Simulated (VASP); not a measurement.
A run of VASP 6.6.1 is set up as follows.

File INCAR:

```
SYSTEM = BN
PREC = Accurate ; ENCUT = 600
EDIFF = 1E-8 ; ISMEAR = 0
SIGMA = 0.01 ; LREAL = .False.
LASPH = .True. ; NELM = 120
ALGO = Normal ; ISIF = 2
LWAVE = .False. ; LCHARG = .False.
GGA = PE ; IBRION = 8
NSW = 1 ; LEPSILON = .True.
GGA_COMPAT = .False.
```

Contents of KPOINTS:

```
regular mesh
0
Gamma
  10 10 10
  0 0 0
```

File POSCAR:

```
BN
1.0
    0.0000000000      1.8075000000      1.8075000000
    1.8075000000      0.0000000000      1.8075000000
    1.8075000000      1.8075000000      0.0000000000
B N
1 1
Direct
    0.0000000000      0.0000000000      0.0000000000
    0.2500000000      0.2500000000      0.2500000000
```

Potentials or basis: VASP PAW PBE potentials, release 64 (B, N).

The run is started by

```bash
$ cat potpaw_PBE.64/B/POTCAR potpaw_PBE.64/N/POTCAR > POTCAR
$ mpirun -np 1 vasp_std > vasp.out
```

Question: Predict the electronic dielectric tensor (diagonal).

Answer: 4.61.

Question: Estimate the Born charges (mean of the diagonal).

Answer: B +1.91; N -1.91 e.

Question: Estimate the highest phonon frequency at Γ, LO-TO splitting left out.

Answer: 1040 cm⁻¹.

Phonon frequencies in cm⁻¹ (negative: imaginary):
```csv
q point,frequencies
"(0.000, 0.000, 0.000)",0 0 0 1040 1040 1040
```

Caveat: the cell stands under pressure or tension, which shifts response properties.

Run time: the PBE phonon run behind this took 1.9 min (wall time) on one MPI rank of Intel Xeon 8481C. The host was shared with other jobs.
